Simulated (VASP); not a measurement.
Write the native input for VASP 6.6.1 that does the following.

- Task: single point
- Functional: PBEsol
- Potentials or basis: VASP PAW PBE potentials, release 64 (Cd, Se)
- Cutoff: 500 eV
- k mesh: 14 × 14 × 14
- Occupations: gaussian, width 0.1 eV
- Spin: non-collinear spin, zero start, spin-orbit coupling
- Starting moments: [[0.0, 0.0, 0.0], [0.0, 0.0, 0.0]] μB
- Dipole correction: no
- Further INCAR settings: ALGO = Normal; EDIFF = 1e-06; NBANDS = 30

The structure of CdSe lies in POSCAR:

```
CdSe
1.0
    0.0000000000      2.5986494744      2.5986494744
    2.5986494744      0.0000000000      2.5986494744
    2.5986494744      2.5986494744      0.0000000000
Cd Se
1 1
Direct
    0.0000000000      0.0000000000      0.0000000000
    0.5000000000      0.5000000000      0.5000000000
```

These files were run (other wordings do the same):

INCAR

```
ALGO = Normal ; EDIFF = 1E-6
ENCUT = 500 ; GGA = PS
GGA_COMPAT = False ; ISIF = 2
ISMEAR = 0 ; LASPH = True
LCHARG = False ; LORBIT = 11
LORBMOM = True ; LREAL = False
LSORBIT = True ; LWAVE = False
MAGMOM = 0 0 0 0 0 0 ; NBANDS = 30
NELM = 200 ; PREC = Accurate
SIGMA = 0.1
```

KPOINTS

```
k-points
0
Gamma
  14 14 14
```

Potentials or basis: VASP PAW PBE potentials, release 64 (Cd, Se).

The run is started by

```bash
$ cat potpaw_PBE.64/Cd/POTCAR potpaw_PBE.64/Se/POTCAR > POTCAR
$ mpirun -np 1 vasp_ncl > vasp.out
```

It gave:

```json
{
  "Pressure": "31.4 GPa",
  "Net moment": "0.00 μB per cell",
  "Valence electrons inside the program's atomic spheres": "Cd 10.47; Se 4.01"
}
```

Caveat: the cell stands under pressure; the PAW data sets were made with another functional, which shifts forces and pressure a little.

Wall time 4.6 min on 1 thread of Oxide Virtual Turin-like Processor, with other jobs on the host, peak memory 0.31 GiB.
